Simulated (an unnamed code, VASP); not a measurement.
## P in VASP and in the unnamed code

```xyz
8
Lattice="5.7382 0.0000 0.0000 0.0000 5.7382 0.0000 0.0000 0.0000 4.4143" Properties=species:S:1:pos:R:3 pbc="T T T"
P     3.7711    5.4625    0.0000
P     1.9671    0.2757    0.0000
P     0.2757    3.7711    2.2072
P     5.4625    1.9671    2.2072
P     1.9671    5.4625    2.2072
P     3.7711    0.2757    2.2072
P     5.4625    3.7711    0.0000
P     0.2757    1.9671    0.0000
```

Alike in both runs: task relaxation of cell and atoms; functional PBE; k mesh 4 × 4 × 4; occupations gaussian, width 0.1 eV; no spin polarisation.

|  | VASP | unnamed code |
| --- | --- | --- |
| version | VASP 6.6.1 | unnamed code |
| potentials or method | VASP PAW PBE potentials, release 64 (P) | scalar-relativistic, plane waves, PAW |
| plane-wave cutoff (eV) | 600 | 420 |
| valence electrons in the cell | 40 | 40 |

```csv
,VASP,unnamed code,unnamed code less VASP
"gap on the k mesh at the Fermi level, each at its own relaxed structure (eV)",none,none,-
relaxed volume (Å³/atom),19.72,19.71,-0.002
relaxed length of the cell vector where the two differ most in proportion (Å),4.801,4.799,-0.0020
```

A gap of «none» marks a metal or a gap that the smearing closes.

Cost of the runs:

|  | VASP | unnamed code |
| --- | --- | --- |
| wall time | not given | 68 s |
| run on | 1 core | 1 thread |
| processor | Intel Xeon Platinum 8488C (Sapphire Rapids) | Intel Xeon at 2.5 GHz (Skylake/Cascade Lake) |
| launch command | `mpirun -np 1 vasp_std > vasp.out` | `dft run input.yaml --threads 1 --pin off --max-ram 2560MiB --backend cpu --events-out ev --progress --plain --runs-dir out` |

Each time is that of a single run on a shared host, so it is rough. The unnamed code's time covers its whole relaxation, of 8 steps. The unnamed code was a development build.
